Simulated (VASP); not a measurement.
Input of a VASP 6.6.1 run:

Contents of INCAR:

```
SYSTEM = W
PREC     = Accurate       ! precision mode
ENCUT    = 520            ! plane-wave cutoff, eV
EDIFF    = 1E-7           ! SCF threshold, eV
ISMEAR   = 0              ! smearing method
SIGMA    = 0.15           ! smearing width, eV
LREAL    = .FALSE.        ! projectors in reciprocal space
LASPH    = .TRUE.         ! aspherical terms in the spheres
NELM     = 80             ! most SCF steps
ALGO     = Fast           ! electronic algorithm
ISIF     = 2              ! what is computed and relaxed
LWAVE    = .FALSE.        ! write WAVECAR
LCHARG   = .FALSE.        ! write CHGCAR
GGA      = CA             ! functional
NBANDS   = 13             ! bands
```

File KPOINTS:

```
Automatic mesh
0
G
  22 22 22
  0 0 0
```

Contents of POSCAR:

```
W
1.0
    0.0000000000      2.2135788475      1.6254309477
    2.2135788475      0.0000000000      1.6254309477
    2.2135788475      2.2135788475      0.0000000000
W
1
Direct
    0.0000000000      0.0000000000      0.0000000000
```

Potentials or basis: VASP PAW LDA potentials, release 64 (W_sv).

Run with:

```sh
$ cat potpaw_LDA.64/W_sv/POTCAR > POTCAR
$ mpirun -np 1 vasp_std > vasp.out
```

Question: What does it give for the band gap on the k mesh?

Answer: Zero (bands 7 and 8 overlap by 6.03 eV).

Question: Estimate the pressure.

Answer: -8.4 GPa.

Stress tensor (GPa, compression positive):
```
 -4.79   0.00   0.00
  0.00  -4.79   0.00
  0.00   0.00 -15.76
```

Caveat: the stress differs along the axes, from -16 to -5 GPa; spin-orbit coupling is left out, which moves the levels of the heavy elements.

The LDA single point behind this took 1.7 min on one MPI rank of Intel Xeon Platinum 8488C (Sapphire Rapids). The host was shared with other jobs, which can slow a run.
